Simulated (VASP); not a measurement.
SiO2: single point with PBE

SiO2:

```
CELL_PARAMETERS angstrom
5.02082 0.00000 0.00000
-2.51041 4.34816 0.00000
0.00000 0.00000 5.50927
ATOMIC_POSITIONS crystal
Si 0.00000 0.47647 0.33333
Si 0.52353 0.52353 0.00000
Si 0.47647 0.00000 0.66667
O 0.15858 0.74414 0.53885
O 0.58556 0.84142 0.87218
O 0.25586 0.41444 0.20552
O 0.41444 0.25586 0.79448
O 0.84142 0.58556 0.12782
O 0.74414 0.15858 0.46115
```

```json
{"Program": "VASP 6.6.1", "Task": "single point", "Functional": "PBE", "Potentials or basis": "VASP PAW PBE potentials, release 64 (Si, O)", "Cutoff": "600 eV", "k mesh": "7 × 7 × 5", "Occupations": "fermi-dirac, width 0.01 eV", "Spin": "no spin polarisation", "Dipole correction": "no", "Further INCAR settings": "ALGO = Normal; EDIFF = 1e-06; NBANDS = 34"}
```

```yaml
Pressure: -0.2 GPa
Largest_force: 0.017 eV/Å
Band_gap_on_the_k_mesh: 5.69 eV (least direct gap 6.01 eV)
```

Forces on the atoms (eV/Å):
```
Si   0.006 -0.011  0.000
Si   0.006  0.011  0.000
Si  -0.013  0.000  0.000
O    0.016 -0.004 -0.007
O   -0.011 -0.012 -0.007
O   -0.005  0.015 -0.007
O    0.016  0.004  0.007
O   -0.005 -0.015  0.007
O   -0.011  0.012  0.007
```

Levels at points of the mesh, in eV from the valence-band top:
| k point | band 22 | band 23 | band 24 | band 25 | band 26 | band 27 |
| --- | --- | --- | --- | --- | --- | --- |
| (0.00, 0.00, 0.00) | -0.50 | -0.33 | -0.33 | 5.69 | 9.08 | 9.08 |

It took 5.1 min on 1 thread of Intel Xeon 8259CL, with other jobs on the host, peak memory 0.32 GiB.

A k mesh can miss the band edges.
